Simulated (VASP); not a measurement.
# TiO3 (P6_3/mmc) in VASP: single point with PBE

Aim: the single point of TiO3 with PBE.

All numbers are computed with VASP 6.6.1; they aren't measurements. Logs are shortened: lines on timing, memory, paths and dates and some standing lists are left out, and cuts for length are marked.

## 1. The cell of the first run

The structure is hexagonal, space group P6_3/mmc (No. 194). The conventional cell has a = 4.376 Å, b = 4.376 Å, c = 3.998 Å, α = 90.00°, β = 90.00°, γ = 120.00°. Ti (site symmetry -6m2) has 12 O at 2.19 to 2.33 Å within 2.9 Å. O (site symmetry mm2) has 8 O at 2.06 to 2.41 Å and 4 Ti at 2.19 to 2.33 Å within 2.7 Å.

## 2. Single point, PBE

File INCAR:

```
PREC = Accurate ; ENCUT = 520
EDIFF = 1E-7 ; ISMEAR = 0
SIGMA = 0.1 ; LREAL = False
LASPH = True ; NELM = 60
ALGO = Normal ; ISIF = 2
LWAVE = False ; LCHARG = False
GGA = PE ; NBANDS = 40
```

File KPOINTS:

```
regular mesh
0
Gamma
  12 12 10
```

File POSCAR:

```
TiO3
1.0
    4.3762060047      0.0000000000      0.0000000000
   -2.1881030023      3.7899055722      0.0000000000
    0.0000000000      0.0000000000      3.9981924489
Ti O
2 6
Direct
    0.3333333333      0.6666666667      0.2500000000
    0.6666666667      0.3333333333      0.7500000000
    0.8235017002      0.6470034004      0.2500000000
    0.1764982998      0.8235017002      0.7500000000
    0.3529965996      0.1764982998      0.2500000000
    0.1764982998      0.3529965996      0.7500000000
    0.8235017002      0.1764982998      0.2500000000
    0.6470034004      0.8235017002      0.7500000000
```

Potentials or basis: VASP PAW PBE potentials, release 64 (Ti_sv, O).

Started as:

```sh
> cat potpaw_PBE.64/Ti_sv/POTCAR potpaw_PBE.64/O/POTCAR > POTCAR
> mpirun -np 1 vasp_std > vasp.out
```

OUTCAR:

```text
PREC = Accurate
   ENCUT = 520
   EDIFF = 1E-7
   ISMEAR = 0
   LREAL = False
   LASPH = True
   NELM = 60
   ISIF = 2
   GGA = PE

 ion  position               nearest neighbor table
   1  0.333  0.667  0.250-   5 2.19   3 2.19   7 2.19   7 2.19   5 2.19   3 2.19   4 2.33   4 2.33
                             6 2.33   6 2.33   8 2.33   8 2.33
   2  0.667  0.333  0.750-   8 2.19   6 2.19   4 2.19   4 2.19   8 2.19   6 2.19   7 2.33   7 2.33
                             3 2.33   3 2.33   5 2.33   5 2.33
   3  0.824  0.647  0.250-   1 2.19   1 2.19   2 2.33   2 2.33
   4  0.176  0.824  0.750-   2 2.19   2 2.19   1 2.33   1 2.33
   5  0.353  0.176  0.250-   1 2.19   1 2.19   2 2.33   2 2.33
   6  0.176  0.353  0.750-   2 2.19   2 2.19   1 2.33   1 2.33
   7  0.824  0.176  0.250-   1 2.19   1 2.19   2 2.33   2 2.33
   8  0.647  0.824  0.750-   2 2.19   2 2.19   1 2.33   1 2.33

  LATTYP: Found a hexagonal cell.
 ALAT       =     4.3762060047
 C/A-ratio  =     0.9136207127

  Lattice vectors:

 A1 = (   4.3762060047,   0.0000000000,   0.0000000000)
 A2 = (  -2.1881030023,   3.7899055722,   0.0000000000)
 A3 = (   0.0000000000,   0.0000000000,   3.9981924489)

Analysis of symmetry for initial positions (statically):
=====================================================================
 Subroutine PRICEL returns:
 Original cell was already a primitive cell.

 Routine SETGRP: Setting up the symmetry group for a
 hexagonal supercell.

 Subroutine GETGRP returns: Found 24 space group operations
 (whereof 12 operations were pure point group operations)
 out of a pool of 24 trial point group operations.

The static configuration has the point symmetry D_3d.
 The point group associated with its full space group is D_6h.

Analysis of symmetry for dynamics (positions and initial velocities):
=====================================================================
 Subroutine PRICEL returns:
 Original cell was already a primitive cell.

 Routine SETGRP: Setting up the symmetry group for a
 hexagonal supercell.

 Subroutine GETGRP returns: Found 24 space group operations
 (whereof 12 operations were pure point group operations)
 out of a pool of 24 trial point group operations.

The dynamic configuration has the point symmetry D_3d.
 The point group associated with its full space group is D_6h.

 Subroutine INISYM returns: Found 24 space group operations
 (whereof 12 operations are pure point group operations),
 and found     1 'primitive' translations

----------------------------------------------------------------------------------------

                                     Primitive cell

  volume of cell :      66.3117

  direct lattice vectors                    reciprocal lattice vectors
     4.376206005  0.000000000  0.000000000     0.228508438  0.131929408  0.000000000
    -2.188103002  3.789905572  0.000000000     0.000000000  0.263858817  0.000000000
     0.000000000  0.000000000  3.998192449     0.000000000  0.000000000  0.250113023

  length of vectors
     4.376206005  4.376206005  3.998192449     0.263858817  0.263858817  0.250113023

  position of ions in fractional coordinates (direct lattice)
     0.333333333  0.666666667  0.250000000
     0.666666667  0.333333333  0.750000000
     0.823501700  0.647003400  0.250000000
     0.176498300  0.823501700  0.750000000
     0.352996600  0.176498300  0.250000000
     0.176498300  0.352996600  0.750000000
     0.823501700  0.176498300  0.250000000
     0.647003400  0.823501700  0.750000000

  ion indices of the primitive-cell ions
   primitive index   ion index
                 1           1
                 2           2
                 3           3
                 4           4
                 5           5
                 6           6
                 7           7
                 8           8

----------------------------------------------------------------------------------------

 KPOINTS: regular mesh

Automatic generation of k-mesh.
 Grid dimensions read from file:
 generate k-points for:   12   12   10

 Generating k-lattice:

  Cartesian coordinates                     Fractional coordinates (reciprocal lattice)
     0.019042370  0.010994117  0.000000000     0.083333333  0.000000000  0.000000000
     0.000000000  0.021988235  0.000000000     0.000000000  0.083333333  0.000000000
     0.000000000  0.000000000  0.025011302     0.000000000  0.000000000  0.100000000

  Length of vectors
     0.021988235  0.021988235  0.025011302

  Shift w.r.t. Gamma in fractional coordinates (k-lattice)
     0.000000000  0.000000000  0.000000000

 Subroutine IBZKPT returns following result:
 ===========================================

 Found    114 irreducible k-points:

 Following reciprocal coordinates:
            Coordinates               Weight
  0.000000  0.000000  0.000000      1.000000
  0.083333  0.000000  0.000000      6.000000
  0.166667  0.000000  0.000000      6.000000
  0.250000  0.000000  0.000000      6.000000
  0.333333  0.000000  0.000000      6.000000
  0.416667 -0.000000  0.000000      6.000000
[... 16 lines left out ...]
  0.250000  0.000000  0.100000     12.000000
  0.333333  0.000000  0.100000     12.000000
 [... further k-points ...]
   k-points           NKPTS =    114   k-points in BZ     NKDIM =    114   number of bands    NBANDS=     40
   number of dos      NEDOS =    301   number of ions     NIONS =      8
   total plane-waves  NPLWV =  38880
   dimension x,y,z NGX =    36 NGY =   36 NGZ =   30
   dimension x,y,z NGXF=    72 NGYF=   72 NGZF=   60
   ions per type =               2   6
   NGX,Y,Z   is equivalent  to a cutoff of  13.68, 13.68, 12.47 a.u.
   NGXF,Y,Z  is equivalent  to a cutoff of  27.35, 27.35, 24.95 a.u.
 SYSTEM =  unknown system
   PREC   = accura    normal or accurate (medium, high low for compatibility)
   ISTART =      0    job   : 0-new  1-cont  2-samecut
   ICHARG =      2    charge: 1-file 2-atom 10-const
   ISPIN  =      1    spin polarized calculation?
   LNONCOLLINEAR =      F non collinear calculations
   LSORBIT =      F    spin-orbit coupling
   LASPH  =      T    aspherical Exc in radial PAW
   ENCUT  =  520.0 eV  38.22 Ry    6.18 a.u.   8.14  8.14  7.43*2*pi/ulx,y,z
   NELM   =     60;   NELMIN=  2; NELMDL= -5     # of ELM steps
   EDIFF  = 0.1E-06   stopping-criterion for ELM
   LREAL  =      F    real-space projection
   EDIFFG = 0.1E-05   stopping-criterion for IOM
   NSW    =      0    number of steps for IOM
   IBRION =     -1    ionic relax: 0-MD 1-quasi-New 2-CG
   NFREE  =      0    steps in history (QN), initial steepest desc. (CG)
   ISIF   =      2    stress and relaxation
   ISYM   =      2    0-nonsym 1-usesym 2-fastsym
   POTIM  = 0.5000    time-step for ionic-motion
   TEBEG  =    0.0;   TEEND  =   0.0 temperature during run
   PSTRESS=    0.0 pullay stress
   NELECT =      60.0000    total number of electrons
   NUPDOWN=      -1.0000    fix difference up-down
   EMIN   =  10.00;   EMAX   =-10.00  energy-range for DOS
   EFERMI =   0.00;   METHOD = LEGACY
   ISMEAR =     0;   SIGMA  =   0.10  broadening in eV -4-tet -1-fermi 0-gaus
   EFERMI_NEDOS =   21; number of points for ismear=-14 and -15
   IALGO  =     38    algorithm
   IMIX   =      4    mixing-type and parameters
     AMIX     =   0.40;   BMIX     =  1.00
     AMIX_MAG =   1.60;   BMIX_MAG =  1.00
  volume/ion in A,a.u.               =       8.29        55.94
  Fermi-wavevector in a.u.,A,eV,Ry     =   1.583417  2.992224 34.112654  2.507209
  Thomas-Fermi vector in A             =   2.683191
   LORBIT       =      0    0 simple, 1 ext, 2 COOP (PROOUT), +10 PAW based schemes
   GGA     = PE    functional components
   LHFCALC =     F    Hartree Fock is set to
   AEXX    =    0.0000 exact exchange contribution
   IVDW    =     0    specifies the selected vdW correction
   LEPSILON=     F    determine dielectric tensor
   LRPA    =     F    only Hartree local field effects (RPA)
 non-spin polarized calculation
 Gauss-broadening in eV      SIGMA  =   0.10
  energy-cutoff  :      520.00
  volume of cell :       66.31
 maximum number of plane-waves:      1809
 NGX is ok and might be reduce to    36

 number of electron      59.9999979 magnetization

 Free energy of the ion-electron system (eV)
  ---------------------------------------------------
  ext. energy  EPLUGINS =         0.00000000
  ---------------------------------------------------
  free energy    TOTEN  =       -53.79833431 eV

  energy without entropy =      -53.78119567  energy(sigma->0) =      -53.78976499

 E-fermi :   7.4287     XC(G=0): -12.8149

 val. band max:        7.4273280445   @ k =   0.4167   0.1667   0.4000
 cond. band min:       7.4288123275   @ k =   0.1667   0.0833   0.2000
 fundamental gap:      0.0014842831
 Fermi energy:         7.4287366224

 k-point     1 :       0.0000    0.0000    0.0000
  band No.  band energies     occupation
      1     -50.7846      2.00000
      2     -50.7479      2.00000
      3     -26.9980      2.00000
      4     -26.9877      2.00000
      5     -26.9877      2.00000
      6     -26.8879      2.00000
[... 32 lines left out ...]
     39       9.9696      0.00000
     40       9.9696      0.00000

 k-point     2 :       0.0833    0.0000    0.0000
  band No.  band energies     occupation
      1     -50.7840      2.00000
      2     -50.7485      2.00000
      3     -26.9960      2.00000
      4     -26.9901      2.00000
      5     -26.9888      2.00000
      6     -26.8904      2.00000
[... 32 lines left out ...]
     39       9.9543      0.00000
     40       9.9557      0.00000

 k-point     3 :       0.1667    0.0000    0.0000
  band No.  band energies     occupation
      1     -50.7824      2.00000
      2     -50.7500      2.00000
      3     -26.9964      2.00000
      4     -26.9919      2.00000
      5     -26.9902      2.00000
      6     -26.8970      2.00000
[... 32 lines left out ...]
     39       9.9235      0.00000
     40       9.9450      0.00000

 k-point     4 :       0.2500    0.0000    0.0000
  band No.  band energies     occupation
      1     -50.7797      2.00000
      2     -50.7524      2.00000
      3     -27.0043      2.00000
      4     -26.9963      2.00000
      5     -26.9812      2.00000
      6     -26.9058      2.00000
[... 32 lines left out ...]
     39       9.9396      0.00000
     40      10.1186      0.00000
[... 772 lines left out ...]
     39       9.9220      0.00000
     40       9.9458      0.00000

 k-point    23 :       0.2500    0.0000    0.1000
  band No.  band energies     occupation
      1     -50.7790      2.00000
      2     -50.7530      2.00000
      3     -27.0093      2.00000
      4     -27.0009      2.00000
      5     -26.9671      2.00000
      6     -26.9214      2.00000
[... 32 lines left out ...]
     39       9.9119      0.00000
     40      10.1324      0.00000

 k-point    24 :       0.3333    0.0000    0.1000
  band No.  band energies     occupation
      1     -50.7759      2.00000
      2     -50.7558      2.00000
      3     -27.0135      2.00000
      4     -27.0080      2.00000
      5     -26.9582      2.00000
      6     -26.9334      2.00000
[... 32 lines left out ...]
     39      10.0763      0.00000
     40      10.3116      0.00000

 [... further k-points ...]
[... 5 lines left out ...]
  --------------------------------------------------------------------------------------
  -------------------------------------------------------------------------------------
  Total        0.2222013      0.2222013      0.1511637      0.0000000      0.0000000      0.0000000
  in kB        5.3686788      5.3686788      3.6523152      0.0000000      0.0000000      0.0000000
  external PRESSURE =       4.7965576 kB  Pullay stress =       0.0000000 kB

 VOLUME and BASIS-vectors are now :
 -----------------------------------------------------------------------------
  energy-cutoff  :      520.00
  volume of cell :       66.31
      direct lattice vectors                 reciprocal lattice vectors
     4.376206005  0.000000000  0.000000000     0.228508438  0.131929408  0.000000000
    -2.188103002  3.789905572  0.000000000     0.000000000  0.263858817  0.000000000
     0.000000000  0.000000000  3.998192449     0.000000000  0.000000000  0.250113023

 POSITION                                       TOTAL-FORCE (eV/Angst)
 -----------------------------------------------------------------------------------
     -0.00000      2.52660      0.99955        -0.000000     -0.000000      0.000000
      2.18810      1.26330      2.99864        -0.000000     -0.000000      0.000000
      2.18810      2.45208      0.99955         0.000000      0.008371     -0.000000
     -1.02951      3.12099      2.99864        -0.007249      0.004185      0.000000
      1.15859      0.66891      0.99955        -0.007249     -0.004185     -0.000000
      0.00000      1.33782      2.99864        -0.000000     -0.008371      0.000000
      3.21762      0.66891      0.99955         0.007249     -0.004185     -0.000000
      1.02951      3.12099      2.99864         0.007249      0.004185      0.000000
 -----------------------------------------------------------------------------------
    total drift:                                0.000000     -0.000000      0.000000

  FREE ENERGIE OF THE ION-ELECTRON SYSTEM (eV)
  ---------------------------------------------------
  free  energy   TOTEN  =       -53.7983343134 eV

  energy  without entropy=      -53.7811956701  energy(sigma->0) =      -53.78976499
```

Wall time 6.5 min (1 thread of AMD EPYC 7R13 (Zen 3), shared host); peak memory 0.32 GiB.

Results:

```yaml
Free_energy: -53.7983 eV
Pressure: 0.5 GPa
Largest_force: 0.008 eV/Å
Band_gap_on_the_k_mesh: zero (bands 30 and 31 overlap by 1.29 eV)
```

Forces on the atoms (eV/Å):
```
Ti   0.000  0.000  0.000
Ti   0.000  0.000  0.000
O    0.000  0.008  0.000
O   -0.007  0.004  0.000
O   -0.007 -0.004  0.000
O    0.000 -0.008  0.000
O    0.007 -0.004  0.000
O    0.007  0.004  0.000
```

Levels at points of the mesh, in eV from the Fermi level:
| k point | band 26 | band 27 | band 28 | band 29 | band 30 | band 31 | band 32 | band 33 | band 34 | band 35 |
| --- | --- | --- | --- | --- | --- | --- | --- | --- | --- | --- |
| (0.00, 0.00, 0.00) | -1.37 | -1.25 | 0.09 | 0.64 | 0.64 | 0.88 | 0.88 | 1.48 | 1.48 | 1.63 |
| (0.50, 0.00, 0.00) | -2.18 | -2.18 | -1.77 | -1.47 | -0.62 | 0.26 | 0.77 | 1.54 | 2.04 | 2.31 |
| (0.00, 0.00, 0.50) | -1.40 | -0.61 | -0.61 | 0.54 | 0.54 | 0.54 | 0.54 | 1.34 | 1.34 | 1.34 |
| (0.50, 0.00, 0.50) | -2.51 | -2.03 | -2.03 | -0.89 | -0.89 | 0.19 | 0.19 | 1.77 | 1.77 | 1.90 |

Caveat: semilocal functionals often make such compounds metallic where correlation or magnetic order opens a gap, which also shifts bond lengths.
